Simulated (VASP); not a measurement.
# TmInF4 in VASP: a series of runs

Runs on TmInF4. Level: PBE. Tasks: single point.

Program: VASP 6.6.1. These are calculated values, not measurements. Logs are shortened: lines on timing, memory, paths and dates and some standing lists are left out, and cuts for length are marked.

### Step 1. The cell of the first run

The structure is orthorhombic, space group Amm2 (No. 38). Conventional cell: a = 6.643 Å, b = 5.366 Å, c = 5.366 Å, α = 90.00°, β = 90.00°, γ = 90.00°. Within 3.0 Å of Tm (site symmetry mm2) lie 8 F at 2.27 Å. Within 3.8 Å of In (site symmetry mm2) lie 8 F at 2.80 to 2.83 Å and 4 In at 3.79 Å. F (site symmetry 1) has 2 Tm at 2.27 Å and 5 F at 2.49 to 2.68 Å and 2 In at 2.80 to 2.83 Å within 3.0 Å.

The cell was generated, and may not be a known phase.

### Step 2. Single point, PBE

INCAR

```
PREC = Accurate
ENCUT = 600
EDIFF = 1E-6
ISMEAR = 0
SIGMA = 0.15
LREAL = False
LASPH = True
NELM = 200
ALGO = Normal
ISIF = 2
LWAVE = False
LCHARG = False
GGA = PE
NBANDS = 41
GGA_COMPAT = False
LMAXMIX = 6
```

KPOINTS

```
Automatic mesh
0
Gamma
  2 3 3
```

POSCAR

```
TmInF4
1.0
    6.6425395513      0.0000000000      0.0000000000
    0.0000000000      2.6829995810      2.6828293352
    0.0000000000     -2.6829995810      2.6828293352
Tm In F
1 1 4
Direct
    0.0000000000     -0.0037124968     -0.0037124968
    0.5000000000      0.5015262150      0.5015262150
    0.1871291507      0.4959129024     -0.0040889865
    0.8128708493     -0.0040889865      0.4959129024
    0.1871291507     -0.0040889865      0.4959129024
    0.8128708493      0.4959129024     -0.0040889865
```

Potentials or basis: VASP PAW PBE potentials, release 64 (Tm, In_d, F).

Run with:

```console
$ cat potpaw_PBE.64/Tm/POTCAR potpaw_PBE.64/In_d/POTCAR potpaw_PBE.64/F/POTCAR > POTCAR
$ mpirun -np 1 vasp_std > vasp.out
```

OUTCAR:

```text
PREC = Accurate
   ENCUT = 600
   EDIFF = 1E-6
   ISMEAR = 0
   LREAL = False
   LASPH = True
   NELM = 200
   ISIF = 2
   GGA = PE

 ion  position               nearest neighbor table
   1  0.000  0.996  0.996-   3 2.27   4 2.27   5 2.27   6 2.27   4 2.27   5 2.27   3 2.27   6 2.27

   2  0.500  0.502  0.502-   3 2.80   4 2.80   5 2.80   6 2.80   3 2.83   6 2.83   4 2.83   5 2.83

   3  0.187  0.496  0.996-   1 2.27   1 2.27   2 2.80   2 2.83
   4  0.813  0.996  0.496-   1 2.27   1 2.27   2 2.80   2 2.83
   5  0.187  0.996  0.496-   1 2.27   1 2.27   2 2.80   2 2.83
   6  0.813  0.496  0.996-   1 2.27   1 2.27   2 2.80   2 2.83

  LATTYP: Found a base centered orthorhombic cell.
 ALAT       =     5.3656586704
 B/A-ratio  =     1.0000634576
 C/A-ratio  =     1.2379728118

  Lattice vectors:

 A1 = (   0.0000000000,   2.6829995810,   2.6828293352)
 A2 = (   0.0000000000,  -2.6829995810,   2.6828293352)
 A3 = (   6.6425395513,   0.0000000000,   0.0000000000)

Analysis of symmetry for initial positions (statically):
=====================================================================
 Subroutine PRICEL returns:
 Original cell was already a primitive cell.

 Routine SETGRP: Setting up the symmetry group for a
 base centered orthorhombic supercell.

 Subroutine GETGRP returns: Found  4 space group operations
 (whereof  4 operations were pure point group operations)
 out of a pool of  8 trial point group operations.

The static configuration has the point symmetry C_2v.

Analysis of symmetry for dynamics (positions and initial velocities):
=====================================================================
 Subroutine PRICEL returns:
 Original cell was already a primitive cell.

 Routine SETGRP: Setting up the symmetry group for a
 base centered orthorhombic supercell.

 Subroutine GETGRP returns: Found  4 space group operations
 (whereof  4 operations were pure point group operations)
 out of a pool of  8 trial point group operations.

The dynamic configuration has the point symmetry C_2v.

 Subroutine INISYM returns: Found  4 space group operations
 (whereof  4 operations are pure point group operations),
 and found     1 'primitive' translations

----------------------------------------------------------------------------------------

                                     Primitive cell

  volume of cell :      95.6264

  direct lattice vectors                    reciprocal lattice vectors
     6.642539551  0.000000000  0.000000000     0.150544832  0.000000000  0.000000000
     0.000000000  2.682999581  2.682829335     0.000000000  0.186358583  0.186370409
     0.000000000 -2.682999581  2.682829335     0.000000000 -0.186358583  0.186370409

  length of vectors
     6.642539551  3.794214015  3.794214015     0.150544832  0.263559198  0.263559198

  position of ions in fractional coordinates (direct lattice)
     0.000000000  0.996287503  0.996287503
     0.500000000  0.501526215  0.501526215
     0.187129151  0.495912902  0.995911013
     0.812870849  0.995911013  0.495912902
     0.187129151  0.995911013  0.495912902
     0.812870849  0.495912902  0.995911013

  ion indices of the primitive-cell ions
   primitive index   ion index
                 1           1
                 2           2
                 3           3
                 4           4
                 5           5
                 6           6

----------------------------------------------------------------------------------------

 KPOINTS: Automatic mesh

Automatic generation of k-mesh.
 Grid dimensions read from file:
 generate k-points for:    2    3    3

 Generating k-lattice:

  Cartesian coordinates                     Fractional coordinates (reciprocal lattice)
     0.075272416  0.000000000  0.000000000     0.500000000  0.000000000  0.000000000
     0.000000000  0.062119528  0.062123470     0.000000000  0.333333333  0.000000000
     0.000000000 -0.062119528  0.062123470     0.000000000  0.000000000  0.333333333

  Length of vectors
     0.075272416  0.087853066  0.087853066

  Shift w.r.t. Gamma in fractional coordinates (k-lattice)
     0.000000000  0.000000000  0.000000000

 Subroutine IBZKPT returns following result:
 ===========================================

 Found      8 irreducible k-points:

 Following reciprocal coordinates:
            Coordinates               Weight
  0.000000  0.000000  0.000000      1.000000
  0.500000  0.000000  0.000000      1.000000
  0.000000  0.333333  0.000000      4.000000
  0.500000  0.333333  0.000000      4.000000
  0.000000  0.333333  0.333333      2.000000
  0.500000  0.333333  0.333333      2.000000
  0.000000 -0.333333  0.333333      2.000000
  0.500000 -0.333333  0.333333      2.000000
   k-points           NKPTS =      8   k-points in BZ     NKDIM =      8   number of bands    NBANDS=     41
   number of dos      NEDOS =    301   number of ions     NIONS =      6
   total plane-waves  NPLWV =  48600
   dimension x,y,z NGX =    54 NGY =   30 NGZ =   30
   dimension x,y,z NGXF=   108 NGYF=   60 NGZF=   60
   ions per type =               1   1   4
   NGX,Y,Z   is equivalent  to a cutoff of  13.51, 13.14, 13.14 a.u.
   NGXF,Y,Z  is equivalent  to a cutoff of  27.03, 26.29, 26.29 a.u.
 SYSTEM =  unknown system
   PREC   = accura    normal or accurate (medium, high low for compatibility)
   ISTART =      0    job   : 0-new  1-cont  2-samecut
   ICHARG =      2    charge: 1-file 2-atom 10-const
   ISPIN  =      1    spin polarized calculation?
   LNONCOLLINEAR =      F non collinear calculations
   LSORBIT =      F    spin-orbit coupling
   LASPH  =      T    aspherical Exc in radial PAW
   ENCUT  =  600.0 eV  44.10 Ry    6.64 a.u.  13.27  7.58  7.58*2*pi/ulx,y,z
   NELM   =    200;   NELMIN=  2; NELMDL= -5     # of ELM steps
   EDIFF  = 0.1E-05   stopping-criterion for ELM
   LREAL  =      F    real-space projection
   EDIFFG = 0.1E-04   stopping-criterion for IOM
   NSW    =      0    number of steps for IOM
   IBRION =     -1    ionic relax: 0-MD 1-quasi-New 2-CG
   NFREE  =      0    steps in history (QN), initial steepest desc. (CG)
   ISIF   =      2    stress and relaxation
   ISYM   =      2    0-nonsym 1-usesym 2-fastsym
   POTIM  = 0.5000    time-step for ionic-motion
   TEBEG  =    0.0;   TEEND  =   0.0 temperature during run
   PSTRESS=    0.0 pullay stress
   NELECT =      64.0000    total number of electrons
   NUPDOWN=      -1.0000    fix difference up-down
   EMIN   =  10.00;   EMAX   =-10.00  energy-range for DOS
   EFERMI =   0.00;   METHOD = LEGACY
   ISMEAR =     0;   SIGMA  =   0.15  broadening in eV -4-tet -1-fermi 0-gaus
   EFERMI_NEDOS =   21; number of points for ismear=-14 and -15
   IALGO  =     38    algorithm
   IMIX   =      4    mixing-type and parameters
     AMIX     =   0.40;   BMIX     =  1.00
     AMIX_MAG =   1.60;   BMIX_MAG =  1.00
  volume/ion in A,a.u.               =      15.94       107.55
  Fermi-wavevector in a.u.,A,eV,Ry     =   1.431997  2.706083 27.900331  2.050616
  Thomas-Fermi vector in A             =   2.551673
   LORBIT       =      0    0 simple, 1 ext, 2 COOP (PROOUT), +10 PAW based schemes
   GGA     = PE    functional components
   LHFCALC =     F    Hartree Fock is set to
   AEXX    =    0.0000 exact exchange contribution
   IVDW    =     0    specifies the selected vdW correction
   LEPSILON=     F    determine dielectric tensor
   LRPA    =     F    only Hartree local field effects (RPA)
 non-spin polarized calculation
 Gauss-broadening in eV      SIGMA  =   0.15
  energy-cutoff  :      600.00
  volume of cell :       95.63
 maximum number of plane-waves:      3205
 NGX is ok and might be reduce to    54

 number of electron      64.0000001 magnetization

 Free energy of the ion-electron system (eV)
  ---------------------------------------------------
  ext. energy  EPLUGINS =         0.00000000
  ---------------------------------------------------
  free energy    TOTEN  =       -31.21208289 eV

  energy without entropy =      -30.95670200  energy(sigma->0) =      -31.08439245

 E-fermi :   1.4364     XC(G=0):  -9.6874

 val. band max:        1.4360164580   @ k =   0.5000   0.3333   0.3333
 cond. band min:       1.4374137145   @ k =   0.5000   0.3333   0.3333
 fundamental gap:      0.0013972565
 Fermi energy:         1.4364489631

 k-point     1 :       0.0000    0.0000    0.0000
  band No.  band energies     occupation
      1     -47.4748      2.00000
      2     -22.0467      2.00000
      3     -20.9429      2.00000
      4     -20.5575      2.00000
      5     -20.5573      2.00000
      6     -20.3776      2.00000
[... 33 lines left out ...]
     40      10.9296      0.00000
     41      11.5253      0.00000

 k-point     2 :       0.5000    0.0000    0.0000
  band No.  band energies     occupation
      1     -47.4748      2.00000
      2     -22.0514      2.00000
      3     -20.9329      2.00000
      4     -20.5575      2.00000
      5     -20.5573      2.00000
      6     -20.3736      2.00000
[... 33 lines left out ...]
     40      11.0583      0.00000
     41      11.2598      0.00000

 k-point     3 :       0.0000    0.3333    0.0000
  band No.  band energies     occupation
      1     -47.4691      2.00000
      2     -22.0226      2.00000
      3     -21.7036      2.00000
      4     -20.6536      2.00000
      5     -20.5448      2.00000
      6     -20.2409      2.00000
[... 33 lines left out ...]
     40      10.8835      0.00000
     41      11.4554      0.00000

 k-point     4 :       0.5000    0.3333    0.0000
  band No.  band energies     occupation
      1     -47.4691      2.00000
      2     -22.0198      2.00000
      3     -21.7057      2.00000
      4     -20.6518      2.00000
      5     -20.5448      2.00000
      6     -20.2464      2.00000
[... 33 lines left out ...]
     40      10.6866      0.00000
     41      11.6052      0.00000

 k-point     5 :       0.0000    0.3333    0.3333
  band No.  band energies     occupation
      1     -47.4633      2.00000
      2     -22.0286      2.00000
      3     -21.9690      2.00000
      4     -21.2919      2.00000
      5     -20.2827      2.00000
      6     -19.7093      2.00000
[... 33 lines left out ...]
     40      10.5757      0.00000
     41      11.0877      0.00000

 k-point     6 :       0.5000    0.3333    0.3333
  band No.  band energies     occupation
      1     -47.4633      2.00000
      2     -22.0275      2.00000
      3     -21.9687      2.00000
      4     -21.2931      2.00000
      5     -20.2836      2.00000
      6     -19.7109      2.00000
[... 33 lines left out ...]
     40      10.5258      0.00000
     41      10.7446      0.00000

 k-point     7 :       0.0000   -0.3333    0.3333
  band No.  band energies     occupation
      1     -47.4633      2.00000
      2     -22.0287      2.00000
      3     -21.9689      2.00000
      4     -21.2919      2.00000
      5     -20.2826      2.00000
      6     -19.7094      2.00000
[... 33 lines left out ...]
     40      10.5753      0.00000
     41      11.0872      0.00000

 k-point     8 :       0.5000   -0.3333    0.3333
  band No.  band energies     occupation
      1     -47.4633      2.00000
      2     -22.0277      2.00000
      3     -21.9686      2.00000
      4     -21.2931      2.00000
      5     -20.2835      2.00000
      6     -19.7109      2.00000
[... 33 lines left out ...]
     40      10.5258      0.00000
     41      10.7444      0.00000

------------------------ aborting loop because EDIFF is reached ----------------------------------------

  FORCE on cell =-STRESS in cart. coord.  units (eV):
  Direction    XX          YY          ZZ          XY          YZ          ZX
  --------------------------------------------------------------------------------------
  -------------------------------------------------------------------------------------
  Total        0.5557729      2.1916947      2.1932169      0.0000000      0.0000000      0.0000000
  in kB        9.3117244     36.7208602     36.7463639      0.0000000      0.0000000      0.0000000
  external PRESSURE =      27.5929828 kB  Pullay stress =       0.0000000 kB

 VOLUME and BASIS-vectors are now :
 -----------------------------------------------------------------------------
  energy-cutoff  :      600.00
  volume of cell :       95.63
      direct lattice vectors                 reciprocal lattice vectors
     6.642539551  0.000000000  0.000000000     0.150544832  0.000000000  0.000000000
     0.000000000  2.682999581  2.682829335     0.000000000  0.186358583  0.186370409
     0.000000000 -2.682999581  2.682829335     0.000000000 -0.186358583  0.186370409

 POSITION                                       TOTAL-FORCE (eV/Angst)
 -----------------------------------------------------------------------------------
      0.00000      0.00000      5.34574         0.000000     -0.000000     -0.010210
      3.32127      0.00000      2.69102         0.000000     -0.000000     -0.010802
      1.24301     -1.34149      4.00231         0.674353      0.006867      0.005253
      5.39953      1.34149      4.00231        -0.674353     -0.006867      0.005253
      1.24301      1.34149      4.00231         0.674353     -0.006867      0.005253
      5.39953     -1.34149      4.00231        -0.674353      0.006867      0.005253
 -----------------------------------------------------------------------------------
    total drift:                                0.000000      0.000001      0.004429

  FREE ENERGIE OF THE ION-ELECTRON SYSTEM (eV)
  ---------------------------------------------------
  free  energy   TOTEN  =       -31.2120828927 eV

  energy  without entropy=      -30.9567019999  energy(sigma->0) =      -31.08439245
```

Wall time 4.7 min (1 thread of Intel Xeon 8481C, shared host); peak memory 0.24 GiB.

Results:

```yaml
Free_energy: -31.2121 eV
Pressure: 2.8 GPa
Largest_force: 0.674 eV/Å
Band_gap_on_the_k_mesh: zero (bands 32 and 33 overlap by 0.07 eV)
```

Forces in eV/Å, atoms in the order of the input:
```
Tm   0.000  0.000 -0.010
In   0.000  0.000 -0.011
F    0.674  0.007  0.005
F   -0.674 -0.007  0.005
F    0.674 -0.007  0.005
F   -0.674  0.007  0.005
```

Caveat: the k points lie up to 0.55 Å⁻¹ apart; spin-orbit coupling is left out, which moves the levels of the heavy elements; the run has no spin polarisation; semilocal functionals describe open f shells poorly, which spoils levels, moments and volumes. With open d or f shells a metallic result of PBE can be an artefact of self-interaction; +U or a hybrid may open a gap.

(Continued in part 2 of 2.)
